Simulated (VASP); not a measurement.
# Cr (Im-3m) in VASP: notebook

Cr is run at these levels: PBEsol; tasks: single point.

Everything below comes from runs of VASP 6.6.1. Logs are shortened: lines on timing, memory, paths and dates and some standing lists are left out, and cuts for length are marked.

**1. The cell of the first run**

Symmetry: Im-3m, No. 229, cubic system. The conventional cell has a = 2.969 Å, b = 2.969 Å, c = 2.969 Å, α = 90.00°, β = 90.00°, γ = 90.00°. Within 3.4 Å of Cr (site symmetry m-3m) lie 14 Cr at 2.57 to 2.97 Å.

**2. Single point, PBEsol, collinear spin, antiferromagnetic start**

Input file INCAR:

```
SYSTEM = Cr
  PREC = Accurate
  ENCUT = 500
  EDIFF = 1E-6
  ISMEAR = 0
  SIGMA = 0.1
  LREAL = .FALSE.
  LASPH = .TRUE.
  NELM = 200
  ALGO = Normal
  ISIF = 2
  LWAVE = .FALSE.
  LCHARG = .FALSE.
  ISPIN = 2
  MAGMOM = 1.75 -1.75
  LORBIT = 11
  NUPDOWN = 0.0
  LMAXMIX = 4
  GGA = PS
  NBANDS = 23
  GGA_COMPAT = .FALSE.
```

Input file KPOINTS:

```
regular mesh
0
G
  9 9 9
  0 0 0
```

Input file POSCAR:

```
Cr
1.0
    2.9689000000      0.0000000000      0.0000000000
    0.0000000000      2.9689000000      0.0000000000
    0.0000000000      0.0000000000      2.9689000000
Cr
2
Direct
    0.0000000000      0.0000000000      0.0000000000
    0.5000000000      0.5000000000      0.5000000000
```

Potentials or basis: VASP PAW PBE potentials, release 64 (Cr_pv).

On the command line:

```sh
$ cat potpaw_PBE.64/Cr_pv/POTCAR > POTCAR
$ mpirun -np 1 vasp_std > vasp.out
```

OUTCAR:

```text
SYSTEM = Cr
   PREC = Accurate
   ENCUT = 500
   EDIFF = 1E-6
   ISMEAR = 0
   LREAL = .FALSE.
   LASPH = .TRUE.
   NELM = 200
   ISIF = 2
   ISPIN = 2
   LORBIT = 11
   NUPDOWN = 0.0
   GGA = PS

 ion  position               nearest neighbor table
   1  0.000  0.000  0.000-   2 2.57   2 2.57   2 2.57   2 2.57   2 2.57   2 2.57   2 2.57   2 2.57

   2  0.500  0.500  0.500-   1 2.57   1 2.57   1 2.57   1 2.57   1 2.57   1 2.57   1 2.57   1 2.57

  LATTYP: Found a simple cubic cell.
 ALAT       =     2.9689000000

  Lattice vectors:

 A1 = (   2.9689000000,   0.0000000000,   0.0000000000)
 A2 = (   0.0000000000,   2.9689000000,   0.0000000000)
 A3 = (   0.0000000000,   0.0000000000,   2.9689000000)

Analysis of symmetry for initial positions (statically):
=====================================================================
 Subroutine PRICEL returns following result:

  LATTYP: Found a body centered cubic cell.
 ALAT       =     2.9689000000

  Lattice vectors:

 A1 = (   1.4844500000,   1.4844500000,  -1.4844500000)
 A2 = (  -1.4844500000,   1.4844500000,   1.4844500000)
 A3 = (   1.4844500000,  -1.4844500000,   1.4844500000)

   2 primitive cells build up your supercell.

 Routine SETGRP: Setting up the symmetry group for a
 simple cubic supercell.

 Subroutine GETGRP returns: Found 48 space group operations
 (whereof 48 operations were pure point group operations)
 out of a pool of 48 trial point group operations.

The static configuration has the point symmetry O_h .

Analysis of symmetry for dynamics (positions and initial velocities):
=====================================================================
 Subroutine PRICEL returns following result:

  LATTYP: Found a body centered cubic cell.
 ALAT       =     2.9689000000

  Lattice vectors:

 A1 = (   1.4844500000,   1.4844500000,  -1.4844500000)
 A2 = (  -1.4844500000,   1.4844500000,   1.4844500000)
 A3 = (   1.4844500000,  -1.4844500000,   1.4844500000)

   2 primitive cells build up your supercell.

 Routine SETGRP: Setting up the symmetry group for a
 simple cubic supercell.

 Subroutine GETGRP returns: Found 48 space group operations
 (whereof 48 operations were pure point group operations)
 out of a pool of 48 trial point group operations.

The dynamic configuration has the point symmetry O_h .

Analysis of structural, dynamic, and magnetic symmetry:
=====================================================================
 Subroutine PRICEL returns following result:

  LATTYP: Found a body centered cubic cell.
 ALAT       =     2.9689000000

  Lattice vectors:

 A1 = (   1.4844500000,   1.4844500000,  -1.4844500000)
 A2 = (  -1.4844500000,   1.4844500000,   1.4844500000)
 A3 = (   1.4844500000,  -1.4844500000,   1.4844500000)

   2 primitive cells build up your supercell.

 Routine SETGRP: Setting up the symmetry group for a
 simple cubic supercell.

 Subroutine GETGRP returns: Found 48 space group operations
 (whereof 48 operations were pure point group operations)
 out of a pool of 48 trial point group operations.

The overall configuration has the point symmetry O_h .

 Subroutine INISYM returns: Found 48 space group operations
 (whereof 48 operations are pure point group operations),
 and found     2 'primitive' translations

----------------------------------------------------------------------------------------

                                     Primitive cell

  volume of cell :      13.0845

  direct lattice vectors                    reciprocal lattice vectors
     1.484450000  1.484450000 -1.484450000     0.336825087  0.336825087  0.000000000
    -1.484450000  1.484450000  1.484450000    -0.000000000  0.336825087  0.336825087
     1.484450000 -1.484450000  1.484450000     0.336825087  0.000000000  0.336825087

  length of vectors
     2.571142821  2.571142821  2.571142821     0.476342606  0.476342606  0.476342606

  position of ions in fractional coordinates (direct lattice)
     0.000000000  0.000000000  0.000000000

  ion indices of the primitive-cell ions
   primitive index   ion index
                 1           1

----------------------------------------------------------------------------------------

 KPOINTS: regular mesh

Automatic generation of k-mesh.
 Grid dimensions read from file:
 generate k-points for:    9    9    9

 Generating k-lattice:

  Cartesian coordinates                     Fractional coordinates (reciprocal lattice)
     0.037425010  0.000000000  0.000000000     0.111111111  0.000000000  0.000000000
     0.000000000  0.037425010  0.000000000     0.000000000  0.111111111  0.000000000
     0.000000000  0.000000000  0.037425010     0.000000000  0.000000000  0.111111111

  Length of vectors
     0.037425010  0.037425010  0.037425010

  Shift w.r.t. Gamma in fractional coordinates (k-lattice)
     0.000000000  0.000000000  0.000000000

 Subroutine IBZKPT returns following result:
 ===========================================

 Found     35 irreducible k-points:

 Following reciprocal coordinates:
            Coordinates               Weight
  0.000000  0.000000  0.000000      1.000000
  0.111111  0.000000  0.000000      6.000000
  0.222222  0.000000  0.000000      6.000000
  0.333333  0.000000  0.000000      6.000000
  0.444444  0.000000  0.000000      6.000000
  0.111111  0.111111  0.000000     12.000000
[... 16 lines left out ...]
  0.333333  0.333333  0.111111     24.000000
  0.444444  0.333333  0.111111     48.000000
 [... further k-points ...]
   k-points           NKPTS =     35   k-points in BZ     NKDIM =     35   number of bands    NBANDS=     23
   number of dos      NEDOS =    301   number of ions     NIONS =      2
   total plane-waves  NPLWV =  13824
   dimension x,y,z NGX =    24 NGY =   24 NGZ =   24
   dimension x,y,z NGXF=    48 NGYF=   48 NGZF=   48
   ions per type =               2
   NGX,Y,Z   is equivalent  to a cutoff of  13.44, 13.44, 13.44 a.u.
   NGXF,Y,Z  is equivalent  to a cutoff of  26.88, 26.88, 26.88 a.u.
 SYSTEM =  Cr
   PREC   = accura    normal or accurate (medium, high low for compatibility)
   ISTART =      0    job   : 0-new  1-cont  2-samecut
   ICHARG =      2    charge: 1-file 2-atom 10-const
   ISPIN  =      2    spin polarized calculation?
   LNONCOLLINEAR =      F non collinear calculations
   LSORBIT =      F    spin-orbit coupling
   LASPH  =      T    aspherical Exc in radial PAW
   ENCUT  =  500.0 eV  36.75 Ry    6.06 a.u.   5.41  5.41  5.41*2*pi/ulx,y,z
   NELM   =    200;   NELMIN=  2; NELMDL= -5     # of ELM steps
   EDIFF  = 0.1E-05   stopping-criterion for ELM
   LREAL  =      F    real-space projection
   EDIFFG = 0.1E-04   stopping-criterion for IOM
   NSW    =      0    number of steps for IOM
   IBRION =     -1    ionic relax: 0-MD 1-quasi-New 2-CG
   NFREE  =      0    steps in history (QN), initial steepest desc. (CG)
   ISIF   =      2    stress and relaxation
   ISYM   =      2    0-nonsym 1-usesym 2-fastsym
   POTIM  = 0.5000    time-step for ionic-motion
   TEBEG  =    0.0;   TEEND  =   0.0 temperature during run
   PSTRESS=    0.0 pullay stress
   NELECT =      24.0000    total number of electrons
   NUPDOWN=       0.0000    fix difference up-down
   EMIN   =  10.00;   EMAX   =-10.00  energy-range for DOS
   EFERMI =   0.00;   METHOD = LEGACY
   ISMEAR =     0;   SIGMA  =   0.10  broadening in eV -4-tet -1-fermi 0-gaus
   EFERMI_NEDOS =   21; number of points for ismear=-14 and -15
   IALGO  =     38    algorithm
   IMIX   =      4    mixing-type and parameters
     AMIX     =   0.40;   BMIX     =  1.00
     AMIX_MAG =   1.60;   BMIX_MAG =  1.00
  volume/ion in A,a.u.               =      13.08        88.30
  Fermi-wavevector in a.u.,A,eV,Ry     =   1.590559  3.005720 34.421062  2.529877
  Thomas-Fermi vector in A             =   2.689235
   LORBIT       =     11    0 simple, 1 ext, 2 COOP (PROOUT), +10 PAW based schemes
   GGA     = PS    functional components
   LHFCALC =     F    Hartree Fock is set to
   AEXX    =    0.0000 exact exchange contribution
   IVDW    =     0    specifies the selected vdW correction
   LEPSILON=     F    determine dielectric tensor
   LRPA    =     F    only Hartree local field effects (RPA)
 spin polarized calculation
 Gauss-broadening in eV      SIGMA  =   0.10
  energy-cutoff  :      500.00
  volume of cell :       26.17
 maximum number of plane-waves:       691
 NGX is ok and might be reduce to    24

 number of electron      24.0000016 magnetization       0.0000000

 number of electron      24.0000016 magnetization      -0.0000000

 Free energy of the ion-electron system (eV)
  ---------------------------------------------------
  ext. energy  EPLUGINS =         0.00000000
  ---------------------------------------------------
  free energy    TOTEN  =       -20.16025181 eV

  energy without entropy =      -20.15579990  energy(sigma->0) =      -20.15802585

 E-fermi :   9.1732     XC(G=0): -13.0766

 val. band max:        9.1712704774   @ k =   0.4444   0.4444   0.0000
 cond. band min:       9.1768975911   @ k =   0.4444   0.4444   0.1111
 fundamental gap:      0.0056271137
 Fermi energy:         9.1731854972

 spin component 1

 k-point     1 :       0.0000    0.0000    0.0000
  band No.  band energies     occupation
      1     -34.4085      1.00000
      2     -34.4085      1.00000
      3     -34.4085      1.00000
      4     -32.6633      1.00000
      5     -32.6633      1.00000
      6     -32.6633      1.00000
[... 613 lines left out ...]
     22      19.8353      0.00000
     23      23.5432      0.00000

 [... further k-points ...]

 spin component 2

 k-point     1 :       0.0000    0.0000    0.0000
  band No.  band energies     occupation
      1     -34.4085      1.00000
      2     -34.4085      1.00000
      3     -34.4085      1.00000
      4     -32.6633      1.00000
      5     -32.6633      1.00000
      6     -32.6633      1.00000
[... 613 lines left out ...]
     22      19.8353      0.00000
     23      23.5432      0.00000

 [... further k-points ...]

------------------------ aborting loop because EDIFF is reached ----------------------------------------

  FORCE on cell =-STRESS in cart. coord.  units (eV):
  Direction    XX          YY          ZZ          XY          YZ          ZX
  --------------------------------------------------------------------------------------
  -------------------------------------------------------------------------------------
  Total       -3.5992241     -3.5992241     -3.5992241      0.0000000      0.0000000      0.0000000
  in kB     -220.3599959   -220.3599959   -220.3599959      0.0000000      0.0000000      0.0000000
  external PRESSURE =    -220.3599959 kB  Pullay stress =       0.0000000 kB

 VOLUME and BASIS-vectors are now :
 -----------------------------------------------------------------------------
  energy-cutoff  :      500.00
  volume of cell :       26.17
      direct lattice vectors                 reciprocal lattice vectors
     2.968900000  0.000000000  0.000000000     0.336825087  0.000000000  0.000000000
     0.000000000  2.968900000  0.000000000     0.000000000  0.336825087  0.000000000
     0.000000000  0.000000000  2.968900000     0.000000000  0.000000000  0.336825087

 POSITION                                       TOTAL-FORCE (eV/Angst)
 -----------------------------------------------------------------------------------
      0.00000      0.00000      0.00000         0.000000      0.000000      0.000000
      1.48445      1.48445      1.48445        -0.000000     -0.000000     -0.000000
 -----------------------------------------------------------------------------------
    total drift:                                0.000000      0.000000     -0.000000

  FREE ENERGIE OF THE ION-ELECTRON SYSTEM (eV)
  ---------------------------------------------------
  free  energy   TOTEN  =       -20.1602518063 eV

  energy  without entropy=      -20.1557998967  energy(sigma->0) =      -20.15802585

 total charge

# of ion       s       p       d       tot
------------------------------------------
    1        0.389   6.332   4.099  10.820
    2        0.389   6.332   4.099  10.820
--------------------------------------------------
tot          0.777  12.665   8.198  21.640

 magnetization (x)

# of ion       s       p       d       tot
------------------------------------------
    1        0.017   0.013   1.667   1.697
    2       -0.017  -0.013  -1.667  -1.697
--------------------------------------------------
tot          0.000   0.000  -0.000  -0.000
```

It took 26 s on 1 thread of Intel Xeon 8481C, shared host; peak memory 0.16 GiB.

What came out:

| Item | Value |
| --- | --- |
| Free energy | -20.1603 eV |
| Pressure | -22.0 GPa |
| Net moment | 0.00 μB per cell |
| Site moments | Cr +1.70, -1.70 μB |
| Valence electrons inside the program's atomic spheres | Cr 10.82 |

Caveat: the cell stands under tension; the PAW data sets were made with another functional, which shifts forces and pressure a little; the total moment is fixed, so each spin has its own Fermi level.

**3. Single point, PBEsol, collinear spin, ferromagnetic start**

Input file INCAR:

```
ALGO = Normal
EDIFF = 1E-6
ENCUT = 500
GGA = PS
GGA_COMPAT = F
ISIF = 2
ISMEAR = 0
ISPIN = 2
LASPH = T
LCHARG = F
LMAXMIX = 4
LORBIT = 11
LREAL = F
LWAVE = F
MAGMOM = 0.59 0.59
NBANDS = 23
NELM = 200
NUPDOWN = 1.2
PREC = Accurate
SIGMA = 0.1
```

Input file KPOINTS:

```
k-points
0
Gamma
  9 9 9
```

POSCAR is that of step 2.

Potentials or basis: VASP PAW PBE potentials, release 64 (Cr_pv).

On the command line:

```sh
$ cat potpaw_PBE.64/Cr_pv/POTCAR > POTCAR
$ mpirun -np 1 vasp_std > vasp.out
```

Run time: 24 s. Hardware: 1 thread of Intel Xeon 8481C, shared host; peak memory 0.16 GiB.

The run converged. Its results:

| Item | Value |
| --- | --- |
| Free energy | -19.7443 eV |
| Pressure | -29.3 GPa |
| Net moment | 1.20 μB per cell |
| Site moments | Cr +0.56 μB |
| Valence electrons inside the program's atomic spheres | Cr 10.81 |

Caveat: the cell stands under tension; the PAW data sets were made with another functional, which shifts forces and pressure a little; the total moment is fixed, so each spin has its own Fermi level and the state may be an excited one.

**4. Single point, PBEsol, collinear spin, ferromagnetic start**

Input file INCAR:

```
PREC = Accurate
ENCUT = 500
EDIFF = 1E-6
ISMEAR = 0
SIGMA = 0.1
LREAL = False
LASPH = True
NELM = 200
ALGO = Normal
ISIF = 2
LWAVE = False
LCHARG = False
ISPIN = 2
MAGMOM = 1.18 1.18
LORBIT = 11
NUPDOWN = 2.4
LMAXMIX = 4
GGA = PS
NBANDS = 23
GGA_COMPAT = False
```

Input file KPOINTS:

```
Automatic mesh
0
Gamma
  9 9 9
```

POSCAR is that of step 3.

On the command line:

```sh
$ cat potpaw_PBE.64/Cr_pv/POTCAR > POTCAR
$ mpirun -np 1 vasp_std > vasp.out
```

Wall time 42 s (1 thread of Intel Xeon 8481C, shared host); peak memory 0.16 GiB.

Results (log left out):

* Free energy: -19.2059 eV
* Pressure: -22.1 GPa
* Net moment: 2.40 μB per cell
* Site moments: Cr +1.11 μB
* Valence electrons inside the program's atomic spheres: Cr 10.83

Caveat: the cell stands under tension; the PAW data sets were made with another functional, which shifts forces and pressure a little; the total moment is fixed, so each spin has its own Fermi level and the state may be an excited one.

**5. Single point, PBEsol, collinear spin, ferromagnetic start**

Input file INCAR:

```
SYSTEM = Cr
PREC = Accurate
ENCUT = 500
EDIFF = 1E-6
ISMEAR = 0
SIGMA = 0.1
LREAL = .FALSE.
LASPH = .TRUE.
NELM = 200
ALGO = Normal
ISIF = 2
LWAVE = .FALSE.
LCHARG = .FALSE.
ISPIN = 2
MAGMOM = 3.45 3.45
LORBIT = 11
NUPDOWN = 7.2
LMAXMIX = 4
GGA = PS
NBANDS = 23
GGA_COMPAT = .FALSE.
```

Input file KPOINTS:

```
regular mesh
0
G
  9 9 9
  0 0 0
```

POSCAR is that of step 4.

On the command line:

```sh
$ cat potpaw_PBE.64/Cr_pv/POTCAR > POTCAR
$ mpirun -np 1 vasp_std > vasp.out
```

Run time: 55 s. Hardware: 1 thread of Intel Xeon 8481C, shared host; peak memory 0.16 GiB.

It converged, with:

```yaml
Free_energy: -16.5084 eV
Pressure: 33.8 GPa
Net_moment: 7.20 μB per cell
Site_moments: Cr +3.29 μB
Valence_electrons_inside_the_program's_atomic_spheres: Cr 10.90
```

Caveat: the cell stands under pressure; the PAW data sets were made with another functional, which shifts forces and pressure a little; the total moment is fixed, so each spin has its own Fermi level and the state may be an excited one.

**6. Summary**

| spin | fixed moment (μB) | pressure (GPa) | moment (μB) |
| --- | --- | --- | --- |
| collinear, antiferromagnetic start | 0.0 | -22.0 | 0.00 |
| collinear, ferromagnetic start | 1.2 | -29.3 | 1.20 |
| collinear, ferromagnetic start | 2.4 | -22.1 | 2.40 |
| collinear, ferromagnetic start | 7.2 | 33.8 | 7.20 |

Alike in all rows: task single point; level PBEsol; potentials or basis VASP PAW PBE potentials, release 64 (Cr_pv); cell as given; k mesh 9 × 9 × 9; cutoff (eV) 500; smearing gaussian 0.1 eV.

Caveats: the PAW data sets were made with another functional, which shifts forces and pressure a little; the cell stands under tension (at least some runs); the total moment is fixed, so each spin has its own Fermi level and the state may be an excited one (at least some runs); the total moment is fixed, so each spin has its own Fermi level (at least some runs); the cell stands under pressure (at least some runs).

Absolute energies hang on the potentials; compare differences alone.
